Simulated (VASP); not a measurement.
A run of VASP 6.6.1 is set up as follows.

POSCAR

```
Ga2AsP
1.0
    0.0000000000     -2.8004517700     -2.8004517700
   -2.8004517700      0.0000000000     -2.8004517700
    2.8004517700      2.8004517700     -5.6009035400
Ga P As
2 1 1
Direct
    0.5000000000      0.5000000000      0.5000000000
    0.0000000000      0.0000000000      0.0000000000
    0.8750000000      0.8750000000      0.3750000000
    0.3750000000      0.3750000000      0.8750000000
```

The input INCAR.step1:

```
PREC     = Accurate       # precision mode
ENCUT    = 550            # plane-wave cutoff, eV
ISMEAR   = 0              # smearing method
SIGMA    = 0.1            # smearing width, eV
LREAL    = F              # projectors in reciprocal space
LASPH    = T              # aspherical terms in the spheres
NELM     = 120            # most SCF steps
NBANDS   = 26             # bands
GGA      = PE             # functional
ALGO     = Normal         # electronic algorithm
EDIFF    = 1E-5           # SCF threshold, eV
LWAVE    = T              # write WAVECAR
LCHARG   = F              # write CHGCAR
GGA_COMPAT= F
```

The input INCAR.step2:

```
PREC     = Accurate       # precision mode
ENCUT    = 550            # plane-wave cutoff, eV
EDIFF    = 1E-6           # SCF threshold, eV
ISMEAR   = 0              # smearing method
SIGMA    = 0.1            # smearing width, eV
LREAL    = F              # projectors in reciprocal space
LASPH    = T              # aspherical terms in the spheres
NELM     = 120            # most SCF steps
ALGO     = Normal         # electronic algorithm
ISIF     = 2              # what is computed and relaxed
LWAVE    = F              # write WAVECAR
LCHARG   = F              # write CHGCAR
METAGGA  = R2SCAN         # meta-GGA
LMIXTAU  = T            
NBANDS   = 26             # bands
ISTART   = 1            
GGA_COMPAT= F
```

Contents of KPOINTS:

```
Automatic mesh
0
Gamma
  6 6 6
```

Potentials or basis: VASP PAW PBE potentials, release 64 (Ga_d, P, As).

The run is started by

```bash
$ cat potpaw_PBE.64/Ga_d/POTCAR potpaw_PBE.64/P/POTCAR potpaw_PBE.64/As/POTCAR > POTCAR
$ cp INCAR.step1 INCAR
$ mpirun -np 1 vasp_std > vasp.out
$ cp INCAR.step2 INCAR
$ mpirun -np 1 vasp_std > vasp.out
```

Q: What does it give for the largest force?

A: 0.613 eV/Å.

Q: Predict the band gap on the k mesh.

A: 1.42 eV.

Forces in eV/Å, atoms in the order of the input:
```
Ga  -0.354 -0.354  0.354
Ga   0.352  0.352 -0.352
P   -0.025 -0.025  0.025
As   0.027  0.027 -0.027
```

Caveat: the PAW data sets were made with another functional, which shifts forces and pressure a little. A k mesh can miss the band edges.

The r2SCAN single point behind this (4 atoms in its input) needed 5 min on one MPI rank of Intel Xeon 8481C. The host was shared with other jobs, which can slow a run.
